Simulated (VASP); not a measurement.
Set up this calculation in VASP 6.6.1, as the native input.

```yaml
Task: single point
Functional: PBEsol
Potentials_or_basis: VASP PAW PBE potentials, release 64 (Al, Co)
Cutoff: 520 eV
k_mesh: 16 × 16 × 16
Occupations: gaussian, width 0.15 eV
Spin: no spin polarisation
Dipole_correction: no
Further_INCAR_settings: ALGO = Normal; EDIFF = 1e-07; NBANDS = 13
```

The structure of AlCo lies in POSCAR:

```
AlCo
1.0
    2.9321793384      0.0000000000      0.0000000000
    0.0000000000      2.9321793384      0.0000000000
    0.0000000000      0.0000000000      3.0449554668
Al Co
1 1
Direct
    0.0000000000      0.0000000000      0.0000000000
    0.5000000000      0.5000000000      0.5000000000
```

This cell differs from its parent crystal: strain +0.040 along x and y, +0.080 along z.

One way to write it, as run:

INCAR

```
SYSTEM = AlCo
  PREC = Accurate
  ENCUT = 520
  EDIFF = 1E-7
  ISMEAR = 0
  SIGMA = 0.15
  LREAL = .FALSE.
  LASPH = .TRUE.
  NELM = 60
  ALGO = Normal
  ISIF = 2
  LWAVE = .FALSE.
  LCHARG = .FALSE.
  GGA = PS
  NBANDS = 13
```

KPOINTS

```
regular mesh
0
G
  16 16 16
  0 0 0
```

Potentials or basis: VASP PAW PBE potentials, release 64 (Al, Co).

Command:

```sh
$ cat potpaw_PBE.64/Al/POTCAR potpaw_PBE.64/Co/POTCAR > POTCAR
$ mpirun -np 1 vasp_std > vasp.out
```

Results of the run:

- Pressure: -21.0 GPa
- Band gap on the k mesh: zero (bands 6 and 7 overlap by 2.57 eV)

Caveat: the cell differs from its parent crystal (strain +0.040 along x and y, +0.080 along z); the cell stands under tension; the PAW data sets were made with another functional, which shifts forces and pressure a little; the run has no spin polarisation.

Wall time 2.6 min on 1 thread of AMD EPYC 7R13, on a shared host, peak memory 0.23 GiB.
